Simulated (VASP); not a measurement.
# AlSi8O16 (a cell with a defect) in VASP: settings compared

Aim: see how the results for AlSi8O16 (a cell with a defect) move with the level of theory and the settings. Levels: LDA, PBE. Tasks: single point.

Everything below comes from runs of VASP 6.6.1. Logs are shortened: lines on timing, memory, paths and dates and some standing lists are left out, and cuts for length are marked.

**1. The cell of the first run**

The cell holds a defect, 25 atoms: a = 8.726 Å, b = 8.726 Å, c = 7.186 Å, α = 65.69°, β = 65.69°, γ = 48.63°.

**2. Single point, LDA**

The input, INCAR:

```
ALGO = Normal ; EDIFF = 1E-6
ENCUT = 520 ; GGA_COMPAT = False
ISIF = 2 ; ISMEAR = -1
LASPH = True ; LCHARG = True
LELF = True ; LREAL = False
LVHAR = True ; LWAVE = False
NBANDS = 84 ; NELECT = 130.0
NELM = 120 ; PREC = Accurate
SIGMA = 0.01
```

The input, KPOINTS:

```
Automatic mesh
0
Gamma
  1 1 1
  0.25 0.25 0.25
```

The input, POSCAR:

```
AlSi8O16
1.0
    0.0000000000      5.0813926894      7.0944098913
    5.0813926894      0.0000000000      7.0944098913
    5.0813926894      5.0813926894      0.0000000000
Si O Al
8 16 1
Direct
    0.2586449805      0.2482971100      0.4505660422
    0.7434955181      0.7508657166      0.9570766063
    0.0803528437      0.6630154656      0.1298511320
    0.5777538143      0.1695514862      0.6256705946
    0.4247133846      0.8298192605      0.3720455412
    0.9213780947      0.3362111222      0.8722340355
    0.0007711271      0.0000073580      0.2858734069
    0.5009082125      0.4993356302      0.7947193728
    0.0980410257      0.2362296003      0.6689364018
    0.5801670484      0.7339338083      0.1659655699
    0.4926866278      0.3346812251      0.7555006789
    0.9932869475      0.8316192581      0.2580184022
    0.4172438259      0.2684783930      0.4836791572
    0.8995211460      0.7652048494      1.0081542172
    0.1947740728      0.8859338309      0.3984233844
    0.7073830852      0.3748247123      0.8852697297
    0.0128288671      0.1631161357      0.0784227768
    0.5107024560      0.6614111833      0.5802796165
    0.3899117993      0.0399641230      0.3606172673
    0.8847769706      0.5474013580      0.8567884026
    0.2919759877      0.6275314100      0.9638202177
    0.8034430314      0.1195994639      0.4723842025
    0.1201061816      0.4492640165      0.2849388463
    0.6167682579      0.9563208525      0.7855012105
    0.0033238199     -0.0018728796      0.7090636114
```

Potentials or basis: VASP PAW LDA potentials, release 64 (Si, O, Al).

Launch:

```console
> cat potpaw_LDA.64/Si/POTCAR potpaw_LDA.64/O/POTCAR potpaw_LDA.64/Al/POTCAR > POTCAR
> mpirun -np 1 vasp_std > vasp.out
```

OUTCAR:

```text
EDIFF = 1E-6
   ENCUT = 520
   ISIF = 2
   ISMEAR = -1
   LASPH = True
   LREAL = False
   NELECT = 130.0
   NELM = 120
   PREC = Accurate

 ion  position               nearest neighbor table
   1  0.259  0.248  0.451-  23 1.62  13 1.62  19 1.62   9 1.64   4 3.07   3 3.08   5 3.13
   2  0.743  0.751  0.957-  20 1.62  24 1.62  10 1.62  14 1.64   5 3.07   6 3.08   4 3.13
   3  0.080  0.663  0.130-  23 1.61  12 1.63  21 1.63  14 1.64   1 3.08   7 3.12  25 3.15
   4  0.578  0.170  0.626-  13 1.61  11 1.62  24 1.62  22 1.66   1 3.07   2 3.13   8 3.14  25 3.18

   5  0.425  0.830  0.372-  10 1.61  18 1.62  19 1.62  15 1.66   2 3.07   1 3.13   8 3.15  25 3.16

   6  0.921  0.336  0.872-  20 1.61  17 1.63  16 1.63   9 1.64   2 3.08   7 3.12  25 3.16
   7  0.001  0.000  0.286-  17 1.61  12 1.61  22 1.65  15 1.66  25 3.04   6 3.12   3 3.12
   8  0.501  0.499  0.795-  11 1.62  18 1.62  16 1.63  21 1.63   4 3.14   5 3.15
   9  0.098  0.236  0.669-   1 1.64   6 1.64  25 2.58
  10  0.580  0.734  0.166-   5 1.61   2 1.62
  11  0.493  0.335  0.756-   4 1.62   8 1.62
  12  0.993  0.832  0.258-   7 1.61   3 1.63
  13  0.417  0.268  0.484-   4 1.61   1 1.62
  14  0.900  0.765  0.008-   2 1.64   3 1.64  25 2.61
  15  0.195  0.886  0.398-   7 1.66   5 1.66  25 2.30
  16  0.707  0.375  0.885-   8 1.63   6 1.63
  17  0.013  0.163  0.078-   7 1.61   6 1.63
  18  0.511  0.661  0.580-   5 1.62   8 1.62
  19  0.390  0.040  0.361-   5 1.62   1 1.62
  20  0.885  0.547  0.857-   6 1.61   2 1.62
  21  0.292  0.628  0.964-   8 1.63   3 1.63
  22  0.803  0.120  0.472-   7 1.65   4 1.66  25 2.36
  23  0.120  0.449  0.285-   3 1.61   1 1.62
  24  0.617  0.956  0.786-   4 1.62   2 1.62
  25  0.003  0.998  0.709-  15 2.30  22 2.36   9 2.58  14 2.61   7 3.04   3 3.15   6 3.16   5 3.16
                             4 3.18

  LATTYP: Found a body centered tetragonal cell.
 ALAT       =     7.1861744571
 C/A-ratio  =     1.9744608021

  Lattice vectors:

 A1 = (  -5.0813926894,   0.0000000000,   7.0944098913)
 A2 = (   5.0813926894,   0.0000000000,   7.0944098913)
 A3 = (   0.0000000000,   5.0813926894,  -7.0944098913)

Analysis of symmetry for initial positions (statically):
=====================================================================
 Subroutine PRICEL returns:
 Original cell was already a primitive cell.

 Routine SETGRP: Setting up the symmetry group for a
 body centered tetragonal supercell.

 Subroutine GETGRP returns: Found  1 space group operations
 (whereof  1 operations were pure point group operations)
 out of a pool of 16 trial point group operations.

The static configuration has the point symmetry C_1 .

Analysis of symmetry for dynamics (positions and initial velocities):
=====================================================================
 Subroutine PRICEL returns:
 Original cell was already a primitive cell.

 Routine SETGRP: Setting up the symmetry group for a
 body centered tetragonal supercell.

 Subroutine GETGRP returns: Found  1 space group operations
 (whereof  1 operations were pure point group operations)
 out of a pool of 16 trial point group operations.

The dynamic configuration has the point symmetry C_1 .

 Subroutine INISYM returns: Found  1 space group operations
 (whereof  1 operations are pure point group operations),
 and found     1 'primitive' translations

----------------------------------------------------------------------------------------

                                     Primitive cell

  volume of cell :     366.3632

  direct lattice vectors                    reciprocal lattice vectors
     0.000000000  5.081392689  7.094409891    -0.098398221  0.098398221  0.070478025
     5.081392689  0.000000000  7.094409891     0.098398221 -0.098398221  0.070478025
     5.081392689  5.081392689  0.000000000     0.098398221  0.098398221 -0.070478025

  length of vectors
     8.726465686  8.726465686  7.186174457     0.155985806  0.155985806  0.155985806

  position of ions in fractional coordinates (direct lattice)
     0.258644981  0.248297110  0.450566042
     0.743495518  0.750865717  0.957076606
     0.080352844  0.663015466  0.129851132
     0.577753814  0.169551486  0.625670595
     0.424713385  0.829819261  0.372045541
     0.921378095  0.336211122  0.872234035
[... 17 lines left out ...]
     0.616768258  0.956320852  0.785501211
     0.003323820  0.998127120  0.709063611

  ion indices of the primitive-cell ions
   primitive index   ion index
                 1           1
                 2           2
                 3           3
                 4           4
                 5           5
                 6           6
[... 17 lines left out ...]
                24          24
                25          25

----------------------------------------------------------------------------------------

 KPOINTS: Automatic mesh

Automatic generation of k-mesh.
 Grid dimensions read from file:
 generate k-points for:    1    1    1

 Generating k-lattice:

  Cartesian coordinates                     Fractional coordinates (reciprocal lattice)
    -0.098398221  0.098398221  0.070478025     1.000000000  0.000000000  0.000000000
     0.098398221 -0.098398221  0.070478025     0.000000000  1.000000000  0.000000000
     0.098398221  0.098398221 -0.070478025    -0.000000000 -0.000000000  1.000000000

  Length of vectors
     0.155985806  0.155985806  0.155985806

  Shift w.r.t. Gamma in fractional coordinates (k-lattice)
     0.250000000  0.250000000  0.250000000

 Subroutine IBZKPT returns following result:
 ===========================================

 Found      4 irreducible k-points:

 Following reciprocal coordinates:
            Coordinates               Weight
  0.250000  0.250000  0.250000      2.000000
  0.250000  0.000000  0.000000      2.000000
  0.000000  0.000000 -0.250000      2.000000
  0.000000  0.250000  0.000000      2.000000
   k-points           NKPTS =      4   k-points in BZ     NKDIM =      4   number of bands    NBANDS=     84
   number of dos      NEDOS =    301   number of ions     NIONS =     25
   total plane-waves  NPLWV = 264600
   dimension x,y,z NGX =    70 NGY =   70 NGZ =   54
   dimension x,y,z NGXF=   140 NGYF=  140 NGZF=  108
   ions per type =               8  16   1
   NGX,Y,Z   is equivalent  to a cutoff of  13.34, 13.34, 12.49 a.u.
   NGXF,Y,Z  is equivalent  to a cutoff of  26.67, 26.67, 24.98 a.u.
 SYSTEM =  unknown system
   PREC   = accura    normal or accurate (medium, high low for compatibility)
   ISTART =      0    job   : 0-new  1-cont  2-samecut
   ICHARG =      2    charge: 1-file 2-atom 10-const
   ISPIN  =      1    spin polarized calculation?
   LNONCOLLINEAR =      F non collinear calculations
   LSORBIT =      F    spin-orbit coupling
   LASPH  =      T    aspherical Exc in radial PAW
   ENCUT  =  520.0 eV  38.22 Ry    6.18 a.u.  16.23 16.23 13.36*2*pi/ulx,y,z
   NELM   =    120;   NELMIN=  2; NELMDL= -5     # of ELM steps
   EDIFF  = 0.1E-05   stopping-criterion for ELM
   LREAL  =      F    real-space projection
[... 7 lines left out ...]
   TEBEG  =    0.0;   TEEND  =   0.0 temperature during run
   PSTRESS=    0.0 pullay stress
   NELECT =     130.0000    total number of electrons
   NUPDOWN=      -1.0000    fix difference up-down
   EMIN   =  10.00;   EMAX   =-10.00  energy-range for DOS
   EFERMI =   0.00;   METHOD = LEGACY
   ISMEAR =    -1;   SIGMA  =   0.01  broadening in eV -4-tet -1-fermi 0-gaus
   EFERMI_NEDOS =   21; number of points for ismear=-14 and -15
   IALGO  =     38    algorithm
   IMIX   =      4    mixing-type and parameters
     AMIX     =   0.40;   BMIX     =  1.00
     AMIX_MAG =   1.60;   BMIX_MAG =  1.00
  volume/ion in A,a.u.               =      14.65        98.89
  Fermi-wavevector in a.u.,A,eV,Ry     =   1.159005  2.190202 18.276609  1.343293
  Thomas-Fermi vector in A             =   2.295602
   LORBIT       =      0    0 simple, 1 ext, 2 COOP (PROOUT), +10 PAW based schemes
   GGA     = CA    functional components
   LHFCALC =     F    Hartree Fock is set to
   AEXX    =    0.0000 exact exchange contribution
   IVDW    =     0    specifies the selected vdW correction
   LEPSILON=     F    determine dielectric tensor
   LRPA    =     F    only Hartree local field effects (RPA)
 non-spin polarized calculation
  energy-cutoff  :      520.00
  volume of cell :      366.36
 maximum number of plane-waves:      9873
 NGX is ok and might be reduce to    70

 number of electron     130.0000003 magnetization

 Free energy of the ion-electron system (eV)
  ---------------------------------------------------
  ext. energy  EPLUGINS =         0.00000000
  ---------------------------------------------------
  free energy    TOTEN  =      -212.98163952 eV

  energy without entropy =     -212.98163952  energy(sigma->0) =     -212.98163952

 E-fermi :   2.5440     XC(G=0):  -8.9386

 val. band max:        2.2450860527   @ k =   0.2500   0.0000   0.0000
 cond. band min:       5.8428991111   @ k =   0.2500   0.0000   0.0000
 fundamental gap:      3.5978130584
 Fermi energy:         2.5440338020

 k-point     1 :       0.2500    0.2500    0.2500
  band No.  band energies     occupation
      1     -19.0984      2.00000
      2     -18.5960      2.00000
      3     -18.4355      2.00000
      4     -18.3719      2.00000
      5     -18.0793      2.00000
      6     -17.9840      2.00000
[... 69 lines left out ...]
     76       9.0458      0.00000
     77       9.0876      0.00000

 k-point     2 :       0.2500    0.0000    0.0000
  band No.  band energies     occupation
      1     -19.0946      2.00000
      2     -18.5958      2.00000
      3     -18.4629      2.00000
      4     -18.3771      2.00000
      5     -18.0437      2.00000
      6     -17.9339      2.00000
[... 69 lines left out ...]
     76       8.9798      0.00000
     77       9.0045      0.00000

 k-point     3 :       0.0000    0.0000   -0.2500
  band No.  band energies     occupation
      1     -19.0988      2.00000
      2     -18.5917      2.00000
      3     -18.4338      2.00000
      4     -18.3798      2.00000
      5     -18.0812      2.00000
      6     -17.9802      2.00000
[... 69 lines left out ...]
     76       9.0427      0.00000
     77       9.0745      0.00000

 k-point     4 :       0.0000    0.2500    0.0000
  band No.  band energies     occupation
      1     -19.1024      2.00000
      2     -18.5945      2.00000
      3     -18.4017      2.00000
      4     -18.3643      2.00000
      5     -18.1430      2.00000
      6     -18.0144      2.00000
[... 69 lines left out ...]
     76       8.8829      0.00000
     77       9.1541      0.00000
 [bands above 77 left out]

------------------------ aborting loop because EDIFF is reached ----------------------------------------

  FORCE on cell =-STRESS in cart. coord.  units (eV):
  Direction    XX          YY          ZZ          XY          YZ          ZX
  --------------------------------------------------------------------------------------
  -------------------------------------------------------------------------------------
  Total      -16.6746034    -16.4006541    -15.7846247      0.2574157     -1.2778249      1.0841264
  in kB      -72.9212839    -71.7232504    -69.0292337      1.1257288     -5.5881770      4.7410958
  external PRESSURE =     -71.2245893 kB  Pullay stress =       0.0000000 kB

 VOLUME and BASIS-vectors are now :
 -----------------------------------------------------------------------------
  energy-cutoff  :      520.00
  volume of cell :      366.36
      direct lattice vectors                 reciprocal lattice vectors
     0.000000000  5.081392689  7.094409891    -0.098398221  0.098398221  0.070478025
     5.081392689  0.000000000  7.094409891     0.098398221 -0.098398221  0.070478025
     5.081392689  5.081392689  0.000000000     0.098398221  0.098398221 -0.070478025

 POSITION                                       TOTAL-FORCE (eV/Angst)
 -----------------------------------------------------------------------------------
      3.55120      3.60378      3.59645        -0.027720     -0.024611     -0.000599
      8.67873      8.64127     10.60161        -0.032998     -0.043849     -0.022186
      4.02887      1.06813      5.27376         0.060167      0.010895     -0.021202
      4.04084      6.11507      5.30169         0.022772     -0.011786      0.016871
      6.10715      4.04864      8.90017        -0.018779      0.032394      0.015131
      6.14058      9.11405      8.92185         0.008740      0.048623      0.000844
[... 17 lines left out ...]
      8.85088      7.12548     11.16014         0.039859      0.190488      0.271413
      8.67491      3.61992      7.10470        -0.044351     -0.084840      0.007401
 -----------------------------------------------------------------------------------
    total drift:                               -0.000267      0.000867     -0.000595

  FREE ENERGIE OF THE ION-ELECTRON SYSTEM (eV)
  ---------------------------------------------------
  free  energy   TOTEN  =      -212.9816395203 eV

  energy  without entropy=     -212.9816395203  energy(sigma->0) =     -212.98163952
```

It took 5.5 min on 1 thread of Intel Xeon (Emerald Rapids), shared host; peak memory 0.46 GiB.

Results:

- Free energy: -212.9816 eV
- Largest force: 0.363 eV/Å

Forces on the atoms (eV/Å):
```
Si  -0.028 -0.025 -0.001
Si  -0.033 -0.044 -0.022
Si   0.060  0.011 -0.021
Si   0.023 -0.012  0.017
Si  -0.019  0.032  0.015
Si   0.009  0.049  0.001
Si   0.063  0.059  0.002
Si   0.010  0.016  0.003
O    0.108 -0.074  0.101
O    0.181  0.007  0.314
O   -0.188  0.022  0.264
O   -0.192 -0.031  0.260
O   -0.014  0.176 -0.295
O   -0.100  0.121 -0.095
O    0.060 -0.133  0.144
O   -0.100 -0.141  0.256
O   -0.016 -0.182 -0.251
O    0.036 -0.179 -0.260
O    0.190  0.008 -0.278
O    0.188  0.023 -0.272
O   -0.153 -0.100 -0.253
O   -0.110  0.095 -0.190
O    0.029  0.195  0.283
O    0.040  0.190  0.271
Al  -0.044 -0.085  0.007
```

Levels at points of the mesh, in eV from the Fermi level:
```
           k point  band 63  band 64  band 65  band 66  band 67  band 68
(0.25, 0.25, 0.25)    -2.92    -2.68    -0.31     3.38     3.82     3.92
```

Caveat: the cell carries a net charge on a neutralising background, which shifts energy and pressure; the cell is charged against a uniform background, so pressure and absolute levels hang on convention.

**3. Single point, PBE**

The input, INCAR:

```
  PREC = Accurate
  ENCUT = 520
  EDIFF = 1E-6
  ISMEAR = 0
  SIGMA = 0.01
  LREAL = F
  LASPH = T
  NELM = 120
  ALGO = Normal
  ISIF = 2
  LWAVE = F
  LCHARG = T
  GGA = PE
  LELF = T
  LVHAR = T
  NBANDS = 84
  NELECT = 130.0
  GGA_COMPAT = F
```

KPOINTS is that of step 2.

POSCAR is that of step 2.

Potentials or basis: VASP PAW PBE potentials, release 64 (Si, O, Al).

Launch:

```console
> cat potpaw_PBE.64/Si/POTCAR potpaw_PBE.64/O/POTCAR potpaw_PBE.64/Al/POTCAR > POTCAR
> mpirun -np 1 vasp_std > vasp.out
```

It took 6.8 min on 1 thread of Intel Xeon 8481C, shared host; peak memory 0.6 GiB.

The run converged. Its results:

| Item | Value |
| --- | --- |
| Free energy | -194.7441 eV |
| Largest force | 0.048 eV/Å |

Forces in eV/Å, atoms in the order of the input:
```
Si  -0.008 -0.001 -0.010
Si  -0.010 -0.023 -0.012
Si   0.038 -0.003  0.000
Si   0.016 -0.005  0.014
Si  -0.017  0.026  0.018
Si  -0.002  0.024 -0.019
Si   0.017  0.015  0.000
Si   0.012  0.019  0.003
O   -0.007 -0.020 -0.010
O   -0.012 -0.001  0.020
O   -0.015 -0.010  0.016
O   -0.019 -0.006  0.014
O    0.004 -0.017 -0.007
O   -0.022  0.008  0.012
O    0.025 -0.010 -0.032
O   -0.001 -0.003  0.047
O   -0.019 -0.005 -0.006
O   -0.014 -0.007 -0.021
O    0.009  0.000 -0.008
O    0.010  0.004  0.007
O   -0.018 -0.016 -0.042
O    0.022  0.041 -0.001
O   -0.012  0.016  0.006
O    0.008  0.009  0.008
Al   0.016 -0.032  0.002
```

Levels at points of the mesh, in eV from the Fermi level:
```csv
k point,band 61,band 62,band 63,band 64,band 65,band 66,band 67,band 68,band 69,band 70
"(0.25, 0.25, 0.25)",-2.85,-2.81,-2.74,-2.51,-0.13,3.72,4.08,4.21,4.67,5.96
```

Caveat: the cell carries a net charge on a neutralising background, which shifts energy and pressure; the cell is charged against a uniform background, so pressure and absolute levels hang on convention.
